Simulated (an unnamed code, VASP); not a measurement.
**Two plane-wave programs on NbN**

```xyz
2
Lattice="0.0000 2.1945 2.1945 2.1945 0.0000 2.1945 2.1945 2.1945 0.0000" Properties=species:S:1:pos:R:3 pbc="T T T"
Nb    2.1945    2.1945    2.1945
N     0.0000    0.0000    0.0000
```

Alike in both runs: task single point; functional LDA; k mesh 7 × 7 × 7; occupations gaussian, width 0.05 eV; collinear spin; Hubbard terms Nb d U = 3.0 eV.

|  | VASP | unnamed code |
| --- | --- | --- |
| version | VASP 6.6.1 | unnamed code |
| potentials or method | VASP PAW LDA potentials, release 64 (Nb_sv, N) | scalar-relativistic, plane waves, PAW |
| plane-wave cutoff (eV) | 600 | 420 |
| valence electrons in the cell | 18 | 18 |

```csv
,VASP,unnamed code,unnamed code less VASP
gap on the k mesh at the Fermi level (eV),none,none,-
pressure (GPa),-0.4,-5.8,-5.36
net moment per atom (μB),0.00,0.04,+0.040
size of the moment on the site where the two differ most (μB),0.00,0.05,+0.049
```

LDA's correlation is that of Perdew and Zunger in VASP and of Perdew and Wang (1992) in the unnamed code. Site moments also hang on the region over which each program counts them. The programs project onto different local orbitals, so the same U acts differently, and such runs can settle in different states. A gap of «none» marks a metal or a gap that the smearing closes. The unnamed code's warnings: filled band counts differ across k points, seeded moment not kept, specified occupation not kept, symmetry narrowed by occupation matrices.

How long it took:

- unnamed code: 5.7 s of wall time on 2 threads of an Intel Xeon Platinum 8488C (Sapphire Rapids), started by `dft run input.yaml --threads 2 --pin off --max-ram 3072MiB --backend cpu --events-out ev --progress --plain --runs-dir out`.

Each run was timed once on a host shared with other jobs, which can slow it. A time includes anything else that the run computed. The unnamed code was a development build.
